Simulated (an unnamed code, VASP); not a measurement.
# Two plane-wave programs on AlAs

File POSCAR:

```
AlAs
1.0
    0.0000000000      2.8676463766      2.8676463766
    2.8676463766      0.0000000000      2.8676463766
    2.8676463766      2.8676463766      0.0000000000
As Al
1 1
Direct
    0.7500000000      0.7500000000      0.7500000000
    0.0000000000      0.0000000000      0.0000000000
```

File INCAR.step1:

```
SYSTEM = AlAs
ALGO = Normal ; EDIFF = 1E-5
ENCUT = 550 ; GGA = PE
GGA_COMPAT = .False. ; ISMEAR = -1
LASPH = .True. ; LCHARG = .False.
LREAL = .False. ; LWAVE = .True.
NBANDS = 11 ; NELM = 120
PREC = Accurate ; SIGMA = 0.05
```

The input INCAR.step2:

```
SYSTEM = AlAs
ALGO = Normal ; EDIFF = 1E-6
ENCUT = 550 ; GGA_COMPAT = .False.
ISIF = 2 ; ISMEAR = -1
ISTART = 1 ; LASPH = .True.
LCHARG = .False. ; LMIXTAU = .True.
LREAL = .False. ; LWAVE = .False.
METAGGA = R2SCAN ; NBANDS = 11
NELM = 120 ; PREC = Accurate
SIGMA = 0.05
```

Contents of KPOINTS:

```
k-points
0
Gamma
  8 8 8
  0 0 0
```

File input.yaml:

```yaml
crystal:
  lattice:
    - [0.0, 2.8676463766, 2.8676463766]
    - [2.8676463766, 0.0, 2.8676463766]
    - [2.8676463766, 2.8676463766, 0.0]
  atoms:
    - { symbol: As, position: [0.75, 0.75, 0.75] }
    - { symbol: Al, position: [0.0, 0.0, 0.0] }
hamiltonian:
  xc: r2scan
  pseudopotentials: { kind: paw }
kpoints:
  mp_grid: { grid: [8, 8, 8] }
scf:
  occupations: { method: fermi_dirac, width: 0.05 }
output:
  forces: true
  stress: true
  eigenvalues: true
  write_density: true
  write_potential: true
  elf: true
  volumetric_format: npy
```

Alike in both runs: task single point; functional r2SCAN; k mesh 8 × 8 × 8; occupations fermi-dirac, width 0.05 eV; no spin polarisation.

```csv
,VASP,unnamed code
version,VASP 6.6.1,unnamed code
potentials or method,"VASP PAW PBE potentials, release 64 (As, Al)",unnamed-code PAW
plane-wave cutoff (eV),550,500
valence electrons in the cell,8,18
```

|  | VASP | unnamed code | unnamed code less VASP |
| --- | --- | --- | --- |
| gap on the k mesh at the Fermi level (eV) | 1.85 | 1.86 | +0.008 |
| least direct gap on the mesh (eV) | 2.37 | 2.38 | +0.003 |
| pressure (GPa) | -2.2 | -2.1 | +0.05 |

VASP's potentials were made for PBE, not for r2SCAN. With one functional, cell and mesh, what is left measures potentials, basis and numerics. VASP's potentials hold 8 valence electrons a cell and the unnamed code's 18, so a difference there can come from the potentials and not from the codes.

Time and hardware:

- unnamed code: 2.5 s of wall time on 2 threads of an AMD EPYC 7R43 (Zen 3), started by `dft run input.yaml --threads 2 --pin off --max-ram 5632MiB --backend cpu --events-out ev --progress --plain --runs-dir out`.

Each time is that of a single run on a host shared with other jobs, which can slow it. A run may also have computed things that aren't shown. The unnamed code was a development build. These times show the scale of the cost.
